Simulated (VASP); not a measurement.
Runs of VASP 6.6.1 on Cr. The structure is that of space group P6_3/mmc (No. 194), or close to it. The cells are those of the table. 

```tsv
task	cell	k mesh	cutoff (eV)	gap on the mesh (eV)	pressure (GPa)	relaxed volume (Å³/atom)
relaxation of cell and atoms	relaxed from a = 2.881, b = 2.881, c = 7.847 Å, angles 90.0, 90.0, 120.0°, 4 atoms	6 × 6 × 2	600	none	0.0	13.84
single point	a = 3.803, b = 3.803, c = 4.428 Å, angles 90.0, 90.0, 120.0°, 4 atoms	6 × 6 × 2	520	none	0.2	-
relaxation of cell and atoms	relaxed from a = 3.803, b = 3.803, c = 4.428 Å, angles 90.0, 90.0, 120.0°, 4 atoms	6 × 6 × 4	600	none	0.1	13.83
single point	a = 3.828, b = 3.828, c = 4.363 Å, angles 90.0, 90.0, 120.0°, 4 atoms	12 × 12 × 10	520	none	(a)	-
single point	a = 3.817, b = 3.817, c = 4.385 Å, angles 90.0, 90.0, 120.0°, 4 atoms	6 × 6 × 4	520	none	0.1	-
```

Alike in all rows: level PBE; potentials or basis VASP PAW PBE potentials, release 64 (Cr_pv); no spin polarisation; smearing gaussian 0.1 eV.

Fill in the values left out.

(a) 0.3.

Caveats: some runs use coarse meshes; the run has no spin polarisation.

A gap of «none» marks levels without a gap at the run's occupations.

Wall times with 4 atoms in the input: PBE single point (3 runs), 30 s to 4.1 min each; PBE cell relaxation (2 runs), 85 s to 20 min each. They ran on one MPI rank of Intel Xeon Platinum 8259CL (Skylake/Cascade Lake). Launch command: `mpirun -np 1 vasp_std > vasp.out`. Each time covers all that its run computed. The hosts were shared with other jobs.
